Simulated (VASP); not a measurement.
# CoSi in VASP: notebook, part 2 of 2

VASP 6.6.1. The steps go on from the part before.

## 3. Single point, PBEsol (strain -0.030 along x and y, +0.000 along z)

INCAR reads:

```
SYSTEM = CoSi
ALGO = Normal ; EDIFF = 1E-6
ENCUT = 520 ; GGA = PS
ISIF = 2 ; ISMEAR = 0
LASPH = .True. ; LCHARG = .False.
LREAL = .False. ; LWAVE = .False.
NBANDS = 36 ; NELM = 100
PREC = Accurate ; SIGMA = 0.15
```

KPOINTS reads:

```
k-points
0
Gamma
  10 10 10
  0 0 0
```

POSCAR reads:

```
CoSi
1.0
    4.2542507526      0.0000000000      0.0000000000
    0.0000000000      4.2542507526      0.0000000000
    0.0000000000      0.0000000000      4.3858255181
Co Si
4 4
Direct
    0.1456446764      0.1456446764      0.1456446764
    0.3543553236      0.8543553236      0.6456446764
    0.6456446764      0.3543553236      0.8543553236
    0.8543553236      0.6456446764      0.3543553236
    0.8433288500      0.8433288500      0.8433288500
    0.6566711500      0.1566711500      0.3433288500
    0.3433288500      0.6566711500      0.1566711500
    0.1566711500      0.3433288500      0.6566711500
```

Potentials or basis: VASP PAW PBE potentials, release 64 (Co, Si).

Started as:

```
> cat potpaw_PBE.64/Co/POTCAR potpaw_PBE.64/Si/POTCAR > POTCAR
> mpirun -np 1 vasp_std > vasp.out
```

OUTCAR:

```text
SYSTEM = CoSi
   EDIFF = 1E-6
   ENCUT = 520
   GGA = PS
   ISIF = 2
   ISMEAR = 0
   LASPH = .True.
   LREAL = .False.
   NELM = 100
   PREC = Accurate

 ion  position               nearest neighbor table
   1  0.146  0.146  0.146-   7 2.24   5 2.25   6 2.25   8 2.30   7 2.33   6 2.34   8 2.39   4 2.63
                             4 2.63   3 2.64   3 2.64   2 2.67   2 2.67
   2  0.354  0.854  0.646-   8 2.24   6 2.25   5 2.25   7 2.30   8 2.33   5 2.34   7 2.39   3 2.63
                             3 2.63   4 2.64   4 2.64   1 2.67   1 2.67
   3  0.646  0.354  0.854-   5 2.24   7 2.25   8 2.25   6 2.30   5 2.33   8 2.34   6 2.39   2 2.63
                             2 2.63   1 2.64   1 2.64   4 2.67   4 2.67
   4  0.854  0.646  0.354-   6 2.24   8 2.25   7 2.25   5 2.30   6 2.33   7 2.34   5 2.39   1 2.63
                             1 2.63   2 2.64   2 2.64   3 2.67   3 2.67
   5  0.843  0.843  0.843-   3 2.24   1 2.25   2 2.25   4 2.30   3 2.33   2 2.34   4 2.39   8 2.64
                             8 2.64   7 2.65   7 2.65   6 2.69   6 2.69
   6  0.657  0.157  0.343-   4 2.24   2 2.25   1 2.25   3 2.30   4 2.33   1 2.34   3 2.39   7 2.64
                             7 2.64   8 2.65   8 2.65   5 2.69   5 2.69
   7  0.343  0.657  0.157-   1 2.24   3 2.25   4 2.25   2 2.30   1 2.33   4 2.34   2 2.39   6 2.64
                             6 2.64   5 2.65   5 2.65   8 2.69   8 2.69
   8  0.157  0.343  0.657-   2 2.24   4 2.25   3 2.25   1 2.30   2 2.33   3 2.34   1 2.39   5 2.64
[... 1142 lines left out ...]

 [... further k-points ...]

------------------------ aborting loop because EDIFF is reached ----------------------------------------

  FORCE on cell =-STRESS in cart. coord.  units (eV):
  Direction    XX          YY          ZZ          XY          YZ          ZX
  --------------------------------------------------------------------------------------
  -------------------------------------------------------------------------------------
  Total       10.3278530     10.4146469      5.6685797      0.0000000      0.0000000      0.0000000
  in kB      208.4601821    210.2120528    114.4161471      0.0000000      0.0000000      0.0000000
  external PRESSURE =     177.6961273 kB  Pullay stress =       0.0000000 kB

 VOLUME and BASIS-vectors are now :
 -----------------------------------------------------------------------------
  energy-cutoff  :      520.00
  volume of cell :       79.38
      direct lattice vectors                 reciprocal lattice vectors
     4.254250753  0.000000000  0.000000000     0.235059017  0.000000000  0.000000000
     0.000000000  4.254250753  0.000000000     0.000000000  0.235059017  0.000000000
     0.000000000  0.000000000  4.385825518     0.000000000  0.000000000  0.228007246

 POSITION                                       TOTAL-FORCE (eV/Angst)
 -----------------------------------------------------------------------------------
      0.61961      0.61961      0.63877         0.109220      0.113300      0.022005
      1.50752      3.63464      2.83168        -0.109220     -0.113300      0.022005
      2.74673      1.50752      3.74705         0.109220     -0.113300     -0.022005
      3.63464      2.74673      1.55414        -0.109220      0.113300     -0.022005
      3.58773      3.58773      3.69869         0.104073      0.049463      0.012112
      2.79364      0.66652      1.50578        -0.104073     -0.049463      0.012112
      1.46061      2.79364      0.68713         0.104073     -0.049463     -0.012112
      0.66652      1.46061      2.88005        -0.104073      0.049463     -0.012112
 -----------------------------------------------------------------------------------
    total drift:                                0.000000      0.000000      0.000000

  FREE ENERGIE OF THE ION-ELECTRON SYSTEM (eV)
  ---------------------------------------------------
  free  energy   TOTEN  =       -59.5226169428 eV

  energy  without entropy=      -59.5082345768  energy(sigma->0) =      -59.51542576
```

OSZICAR:

```text
N       E                     dE             d eps       ncg     rms          rms(c)
DAV:   1     0.363471844625E+03    0.36347E+03   -0.22123E+04 15552   0.170E+03
DAV:   2    -0.345085427330E+02   -0.39798E+03   -0.37937E+03 15552   0.371E+02
DAV:   3    -0.649189892261E+02   -0.30410E+02   -0.29102E+02 16808   0.124E+02
DAV:   4    -0.661130998182E+02   -0.11941E+01   -0.11819E+01 19904   0.228E+01
DAV:   5    -0.661538775627E+02   -0.40778E-01   -0.40748E-01 20164   0.403E+00    0.323E+01
DAV:   6    -0.700433390388E+02   -0.38895E+01   -0.10977E+02 20312   0.136E+02    0.247E+01
DAV:   7    -0.596083505777E+02    0.10435E+02   -0.47118E+01 17992   0.986E+01    0.893E+00
DAV:   8    -0.596286580425E+02   -0.20307E-01   -0.37219E+00 17568   0.112E+01    0.298E+00
DAV:   9    -0.595286342815E+02    0.10002E+00   -0.23793E-01 22548   0.591E+00    0.973E-01
DAV:  10    -0.595240698398E+02    0.45644E-02   -0.19911E-02 20268   0.971E-01    0.345E-01
DAV:  11    -0.595226576873E+02    0.14122E-02   -0.20756E-03 25224   0.501E-01    0.102E-01
DAV:  12    -0.595226181776E+02    0.39510E-04   -0.26459E-04 20268   0.173E-01    0.308E-02
DAV:  13    -0.595226211625E+02   -0.29849E-05   -0.43671E-05 21920   0.371E-02    0.316E-02
DAV:  14    -0.595226168712E+02    0.42913E-05   -0.12598E-05 21572   0.332E-02    0.398E-03
DAV:  15    -0.595226169428E+02   -0.71615E-07   -0.83574E-07  9044   0.723E-03
   1 F= -.59522617E+02 E0= -.59515426E+02  d E =-.143824E-01
```

It took 11 min on 1 thread of Intel Xeon 8259CL, shared host; peak memory 0.54 GiB.

Results:

- Free energy: -59.5226 eV
- Pressure: 17.8 GPa
- Largest force: 0.159 eV/Å
- Band gap on the k mesh: zero (bands 26 and 27 overlap by 0.25 eV)

Forces on the atoms (eV/Å):
```
Co   0.109  0.113  0.022
Co  -0.109 -0.113  0.022
Co   0.109 -0.113 -0.022
Co  -0.109  0.113 -0.022
Si   0.104  0.049  0.012
Si  -0.104 -0.049  0.012
Si   0.104 -0.049 -0.012
Si  -0.104  0.049 -0.012
```

Levels at points of the mesh, in eV from the Fermi level:
```
           k point  band 23  band 24  band 25  band 26  band 27  band 28  band 29  band 30
(0.00, 0.00, 0.00)    -0.96    -0.90    -0.05    -0.05    -0.02     2.87     2.92     2.92
(0.50, 0.00, 0.00)    -0.79    -0.79    -0.59    -0.59     1.16     1.16     1.66     1.66
(0.00, 0.50, 0.00)    -0.80    -0.80    -0.60    -0.60     0.99     0.99     1.83     1.83
(0.50, 0.50, 0.00)    -1.25    -1.25    -0.10    -0.10     0.58     0.58     2.26     2.26
(0.00, 0.00, 0.50)    -0.72    -0.72    -0.57    -0.57     1.11     1.11     1.85     1.85
(0.50, 0.00, 0.50)    -1.14    -1.14    -0.08    -0.08     0.71     0.71     2.37     2.37
(0.00, 0.50, 0.50)    -1.14    -1.14    -0.07    -0.07     0.69     0.69     2.41     2.41
(0.50, 0.50, 0.50)    -1.43    -1.43    -0.28    -0.28    -0.28    -0.28     5.87     5.87
```

Caveat: the cell differs from its parent crystal (strain -0.030 along x and y, +0.000 along z); the cell stands under pressure; the PAW data sets were made with another functional, which shifts forces and pressure a little; the run has no spin polarisation. Spin polarisation is off, so any magnetic state and its effect on volume and gap are missing.
